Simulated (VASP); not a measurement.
Input of a VASP 6.6.1 run:

File POSCAR:

```
BN
1.0
    2.2943082580      0.0000000000      0.0000000000
   -1.1471541290      1.9869292355      0.0000000000
    0.0000000000      0.0000000000      7.9344112779
B N
2 2
Direct
    0.3333333333      0.6666666667      0.2500000000
    0.6666666667      0.3333333333      0.7500000000
    0.3333333333      0.6666666667      0.7500000000
    0.6666666667      0.3333333333      0.2500000000
```

File INCAR.step1:

```
PREC = Accurate ; ENCUT = 660
ISMEAR = 0 ; SIGMA = 0.05
LREAL = F ; LASPH = T
NELM = 120 ; NBANDS = 16
GGA = PE ; ALGO = Normal
EDIFF = 1E-5 ; LWAVE = T
LCHARG = F ; GGA_COMPAT = F
```

INCAR.step2

```
PREC = Accurate ; ENCUT = 660
EDIFF = 1E-6 ; ISMEAR = 0
SIGMA = 0.05 ; LREAL = F
LASPH = T ; NELM = 120
ALGO = Normal ; ISIF = 2
LWAVE = F ; LCHARG = F
METAGGA = R2SCAN ; LMIXTAU = T
IVDW = 12 ; VDW_S6 = 1.0
VDW_S8 = 0.78981345 ; VDW_A1 = 0.49484001
VDW_A2 = 5.73083694 ; NBANDS = 16
ISTART = 1 ; GGA_COMPAT = F
```

The input KPOINTS:

```
regular mesh
0
Gamma
  12 12 4
```

Potentials or basis: VASP PAW PBE potentials, release 64 (B, N).

Run with:

```sh
$ cat potpaw_PBE.64/B/POTCAR potpaw_PBE.64/N/POTCAR > POTCAR
$ cp INCAR.step1 INCAR
$ mpirun -np 1 vasp_std > vasp.out
$ cp INCAR.step2 INCAR
$ mpirun -np 1 vasp_std > vasp.out
```

**Question.** Estimate the pressure.

**Answer.** 76.3 GPa.

**Question.** Estimate the dispersion energy per atom.

**Answer.** -0.063 eV.

**Question.** Predict the band gap on the k mesh.

**Answer.** 4.34 eV (least direct gap 5.32 eV).

Stress tensor (GPa, compression positive):
```
115.68   0.00   0.00
  0.00 115.68   0.00
  0.00   0.00  -2.52
```

Caveat: the stress differs along the axes, from -3 to 116 GPa; the PAW data sets were made with another functional, which shifts forces and pressure a little. r2SCAN opens gaps a little over a GGA but as a rule still falls short of measured ones.

Timing: the r2SCAN+D3(BJ) single point behind this (4 atoms in its input) took 4.7 min of wall time on one MPI rank of Intel Xeon 8481C. The host was shared with other jobs, which can slow a run.
